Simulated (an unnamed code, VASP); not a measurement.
# One calculation of Ti, two programs

```
CELL_PARAMETERS angstrom
0.00000 2.00053 2.00053
1.93052 0.00000 2.00053
1.93052 2.00053 0.00000
ATOMIC_POSITIONS crystal
Ti 0.00000 0.00000 0.00000
```

Change from the starting cell: normal strain along x -0.0350, normal strain along y +0.0000.

Alike in both runs: task single point; functional LDA; k mesh 20 × 20 × 20; occupations gaussian, width 0.15 eV; no spin polarisation.

```csv
,VASP,unnamed code
version,VASP 6.6.1,unnamed code
potentials or method,"VASP PAW LDA potentials, release 64 (Ti_sv), cutoff 520 eV","scalar-relativistic, plane waves, PAW"
valence electrons in the cell,12,12
```

```tsv
	VASP	unnamed code	unnamed code less VASP
gap on the k mesh at the Fermi level (eV)	none	none	-
pressure (GPa)	4.5	4.7	+0.19
traceless stress, the component that is largest in VASP (GPa)	0.77	0.76	-0.011
```

LDA's correlation is that of Perdew and Zunger in VASP and of Perdew and Wang (1992) in the unnamed code. A gap of «none» marks a metal or a gap that the smearing closes.

Time and hardware:

- unnamed code: 3.5 s of wall time on 1 thread of an AMD EPYC 9R45 (Zen 5), started by `dft run input.yaml --threads 1 --pin off --max-ram 2048MiB --backend cpu --events-out ev --progress --plain --runs-dir out`.

Each run was timed once on a shared host, so it is rough. A time includes anything else that the run computed. The unnamed code was a development build. These times show the scale of the cost.
